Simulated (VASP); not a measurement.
TaBiO: single point with PBE

TaBiO:

```
CELL_PARAMETERS angstrom
4.46063 0.00000 0.00000
-2.23031 3.86302 0.00000
0.00000 0.00000 3.09087
ATOMIC_POSITIONS crystal
Ta 0.33333 0.66667 0.00000
Bi 0.66667 0.33333 0.50000
O 0.00000 0.00000 0.50000
```

The cell was built from a structure type or drawn by symmetry, and may not be a known phase.

```
Program                : VASP 6.6.1
Task                   : single point
Functional             : PBE
Potentials or basis    : VASP PAW PBE potentials, release 64 (Ta_pv, Bi_d, O)
Cutoff                 : 600 eV
k mesh                 : 4 × 4 × 4
Occupations            : gaussian, width 0.15 eV
Spin                   : no spin polarisation
Dipole correction      : no
Further INCAR settings : ALGO = Normal; EDIFF = 1e-06; NBANDS = 23
```

The pressure is 0.4 GPa. The band gap on the k mesh is zero (bands 16 and 17 overlap by 0.52 eV).

Stress tensor (GPa, compression positive):
```
 0.70  0.00  0.00
 0.00  0.70  0.00
 0.00  0.00 -0.30
```

Levels at points of the mesh, in eV from the Fermi level:
| k point | band 14 | band 15 | band 16 | band 17 | band 18 | band 19 |
| --- | --- | --- | --- | --- | --- | --- |
| (0.00, 0.00, 0.00) | -1.73 | -1.20 | -1.20 | 1.72 | 1.72 | 2.20 |
| (0.50, 0.00, 0.00) | -1.62 | -1.14 | -1.11 | 0.78 | 1.23 | 1.71 |
| (0.00, 0.00, 0.50) | -2.24 | -2.24 | -1.98 | -0.29 | -0.29 | 4.14 |
| (0.50, 0.00, 0.50) | -3.05 | -0.20 | 0.00 | 0.30 | 0.58 | 2.01 |

It took 10 s on 1 thread of Intel(R) Xeon(R) 6975P-C (Granite Rapids) (shared host), peak memory 0.19 GiB.

Caveat: the k points lie up to 0.51 Å⁻¹ apart, too coarse for converged energies and pressures of a metal; spin-orbit coupling is left out, which moves the levels of the heavy elements.
